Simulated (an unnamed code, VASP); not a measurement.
# Ca in VASP and in the unnamed code

Contents of INCAR:

```
PREC = Accurate
ENCUT = 500
EDIFF = 1E-6
ISMEAR = 0
SIGMA = 0.1
LREAL = F
LASPH = T
NELM = 120
ALGO = Normal
ISIF = 2
LWAVE = F
LCHARG = T
GGA = PE
IVDW = 12
LELF = T
LVHAR = T
NBANDS = 28
GGA_COMPAT = F
```

KPOINTS

```
regular mesh
0
Gamma
  6 6 2
```

The input POSCAR:

```
Ca
1.0
    4.1719910932      0.0000000000      0.0000000000
   -2.0859955466      3.6130502711      0.0000000000
    0.0000000000      0.0000000000     13.5722741989
Ca
4
Direct
    0.0000000000      0.0000000000      0.0000000000
    0.3333333333      0.6666666667      0.7500000000
    0.0000000000      0.0000000000      0.5000000000
    0.6666666667      0.3333333333      0.2500000000
```

Input for the unnamed code:

```yaml
crystal:
  lattice:
    - [4.1719910932, 0.0, 0.0]
    - [-2.0859955466, 3.6130502711, 0.0]
    - [0.0, 0.0, 13.5722741989]
  atoms:
    - { symbol: Ca, position: [0.0, 0.0, 0.0] }
    - { symbol: Ca, position: [0.3333333333, 0.6666666667, 0.75] }
    - { symbol: Ca, position: [0.0, 0.0, 0.5] }
    - { symbol: Ca, position: [0.6666666667, 0.3333333333, 0.25] }
basis:
  ecutwfc: 420
kpoints:
  mp_grid: { grid: [6, 6, 2] }
hamiltonian:
  xc: pbe
  dispersion: d3bj
scf:
  occupations: { method: gaussian, width: 0.1 }
output:
  forces: true
  stress: true
  eigenvalues: true
```

Alike in both runs: task single point; functional PBE; dispersion D3(BJ); k mesh 6 × 6 × 2; occupations gaussian, width 0.1 eV; no spin polarisation.

|  | VASP | unnamed code |
| --- | --- | --- |
| version | VASP 6.6.1 | unnamed code |
| potentials or method | VASP PAW PBE potentials, release 64 (Ca_sv) | scalar-relativistic, plane waves, PAW |
| plane-wave cutoff (eV) | 500 | 420 |
| valence electrons in the cell | 40 | 40 |

|  | VASP | unnamed code | unnamed code less VASP |
| --- | --- | --- | --- |
| gap on the k mesh at the Fermi level (eV) | none | none | - |
| pressure (GPa) | -3.0 | -3.0 | 0.00 |
| traceless stress, the component that is largest in VASP (GPa) | 0.15 | 0.15 | -0.001 |

A gap of «none» marks a metal or a gap that the smearing closes.

Cost of the runs:

|  | VASP | unnamed code |
| --- | --- | --- |
| wall time | not given | 3.1 s |
| run on | 1 core | 1 thread |
| processor | Intel Xeon 8259CL | Arm Neoverse V1 |
| launch command | `mpirun -np 1 vasp_std > vasp.out` | `dft run input.yaml --threads 1 --pin off --max-ram 2560MiB --backend cpu --events-out ev --progress --plain --runs-dir out` |

Each time is that of a single run on a shared host, so it is rough. A time includes anything else that the run computed. The unnamed code was a development build.
